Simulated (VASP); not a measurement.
Here is a VASP 6.6.1 calculation.

The input INCAR:

```
PREC = Accurate
ENCUT = 520
EDIFF = 1E-6
ISMEAR = -1
SIGMA = 0.02
LREAL = F
LASPH = T
NELM = 100
ALGO = Normal
ISIF = 2
LWAVE = F
LCHARG = F
GGA = PE
NBANDS = 21
```

Contents of KPOINTS:

```
regular mesh
0
Gamma
  12 12 4
```

File POSCAR:

```
BeSnSb2
1.0
    4.1834376938      0.0000000000      0.0000000000
   -2.0917188469      3.6229633180      0.0000000000
    0.0000000000      0.0000000000      7.0075712601
Be Sn Sb
1 1 2
Direct
    0.3333333333      0.6666666667     -0.0246232327
    0.6666666667      0.3333333333      0.5259511170
    0.3333333333      0.6666666667      0.3308488409
    0.6666666667      0.3333333333      0.9178232748
```

Potentials or basis: VASP PAW PBE potentials, release 64 (Be, Sn_d, Sb).

Run with:

```bash
$ cat potpaw_PBE.64/Be/POTCAR potpaw_PBE.64/Sn_d/POTCAR potpaw_PBE.64/Sb/POTCAR > POTCAR
$ mpirun -np 1 vasp_std > vasp.out
```

(1) Predict the pressure.

(2) What does it give for the band gap on the k mesh?

(3) Estimate the largest force.

## Answers

(1) 4.7 GPa.

(2) zero (band 13 reaches 6.55 eV, above the bottom of band 14 at 6.39 eV).

(3) 0.327 eV/Å.

Caveat: the cell differs from its parent crystal (strain -2.2%); spin-orbit coupling is left out, which moves the levels of the heavy elements.

The PBE single point behind this (4 atoms in its input) took 53 s of wall time on one MPI rank of Intel Xeon 6975P-C (Granite Rapids). The host was shared with other jobs, which can slow a run.
